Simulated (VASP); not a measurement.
Runs of VASP 6.6.1 on MoS2. The structure is that of space group P-6m2 (No. 187), or close to it. The cells are those of the table. 

```csv
task,level,potentials or basis,cell,k mesh,cutoff (eV),smearing,grid for exact exchange (PRECFOCK),share of exact exchange,screening parameter,gap on the mesh (eV),largest force (eV/Å)
single point,r2SCAN,"VASP PAW PBE potentials, release 64 (Mo_sv, S)","a = 3.184, b = 3.184, c = 30.573 Å, angles 90.0, 90.0, 120.0°, 3 atoms",12 × 12 × 1,520,gaussian 0.01 eV,-,-,-,1.69,-
single point,LDA,"VASP PAW LDA potentials, release 64 (Mo_sv, S)","a = 3.120, b = 3.120, c = 30.573 Å, angles 90.0, 90.0, 120.0°, 3 atoms",12 × 12 × 1,520,fermi-dirac 0.02 eV,-,-,-,1.87,0.01
single point,r2SCAN0,"VASP PAW PBE potentials, release 64 (Mo_sv, S)","a = 3.184, b = 3.184, c = 30.573 Å, angles 90.0, 90.0, 120.0°, 3 atoms",6 × 6 × 1,520,gaussian 0.01 eV,Normal,0.25,-,(a),0.43
single point,LDA,"VASP PAW LDA potentials, release 64 (Mo_sv, S)","a = 3.184, b = 3.184, c = 30.573 Å, angles 90.0, 90.0, 120.0°, 3 atoms",12 × 12 × 1,520,gaussian 0.01 eV,-,-,-,(b),0.40
single point,PBE,"VASP PAW PBE potentials, release 64 (Mo_sv, S)","a = 3.184, b = 3.184, c = 30.573 Å, angles 90.0, 90.0, 120.0°, 3 atoms",12 × 12 × 1,520,fermi-dirac 0.02 eV,-,-,-,1.61,0.19
single point,HSE06,"VASP PAW PBE potentials, release 64 (Mo_sv, S)","a = 3.184, b = 3.184, c = 30.573 Å, angles 90.0, 90.0, 120.0°, 3 atoms",6 × 6 × 1,520,gaussian 0.01 eV,Normal,0.25,0.2079 1/Å,2.12,0.34
relaxation of cell and atoms,LDA,"VASP PAW LDA potentials, release 64 (Mo_sv, S)","relaxed from a = 3.185, b = 3.185, c = 30.573 Å, angles 90.0, 90.0, 120.0°, 3 atoms",12 × 12 × 1,600,fermi-dirac 0.02 eV,-,-,-,1.86,-
```

Alike in all rows: no spin polarisation.

Problem. Fill in the values left out.

Solution. (a) 2.88; (b) 1.60.

Caveats: the PAW data sets were made with another functional, which shifts forces and pressure a little (at least some runs).

A k mesh can miss the band edges, and the runs leave out spin-orbit coupling on Mo.

Wall time of the runs with 3 atoms in the input: LDA single point (2 runs), 2.2 to 2.9 min each; PBE single point, 2.7 min; LDA cell relaxation, 13 min; r2SCAN single point, 15 min; HSE06 single point, 34 min; r2SCAN0 single point, 83 min. They ran on one MPI rank of various AMD EPYC and Intel Xeon processors. Launch command: `mpirun -np 1 vasp_std > vasp.out`. This isn't a like-for-like benchmark. The hosts were shared with other jobs.
